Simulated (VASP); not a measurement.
A run of VASP 6.6.1 is set up as follows.

INCAR

```
  ALGO = Normal
  EDIFF = 1E-7
  ENCUT = 520
  GGA = PE
  ISIF = 2
  ISMEAR = 0
  LASPH = T
  LCHARG = F
  LREAL = F
  LWAVE = F
  NBANDS = 30
  NELM = 60
  PREC = Accurate
  SIGMA = 0.1
```

File KPOINTS:

```
k-points
0
Gamma
  6 6 6
```

The input POSCAR:

```
Zr3Si2
1.0
    5.1718112600      0.0000000000      0.0000000000
   -2.5859056300      4.4789199300      0.0000000000
    0.0000000000      0.0000000000      3.5043735300
Zr Si
3 2
Direct
    0.5000000000      0.0000000000      0.3414191800
    0.0000000000      0.5000000000      0.3414191800
    0.5000000000      0.5000000000      0.3414191800
    0.0000000000      0.0000000000      0.6412780500
    0.0000000000      0.0000000000      0.1097050500
```

Potentials or basis: VASP PAW PBE potentials, release 64 (Zr_sv, Si).

Command:

```bash
$ cat potpaw_PBE.64/Zr_sv/POTCAR potpaw_PBE.64/Si/POTCAR > POTCAR
$ mpirun -np 1 vasp_std > vasp.out
```

Problem. Predict the band gap on the k mesh.

Solution. Zero (bands 22 and 23 overlap by 1.32 eV).

Problem. Predict the largest force.

Solution. 15.871 eV/Å.

Problem. Estimate the pressure.

Solution. 70.4 GPa.

Stress tensor (GPa, compression positive):
```
 42.62   0.00   0.00
  0.00  42.62   0.00
  0.00   0.00 125.97
```

Caveat: the cell stands under pressure; forces of over 1 eV/Å act on the atoms, so gaps and moduli don't describe the material at rest.

The PBE single point behind this (5 atoms in its input) took 46 s of wall time on one MPI rank of AMD EPYC 9R45 (Zen 5). The host was shared with other jobs, which can slow a run.
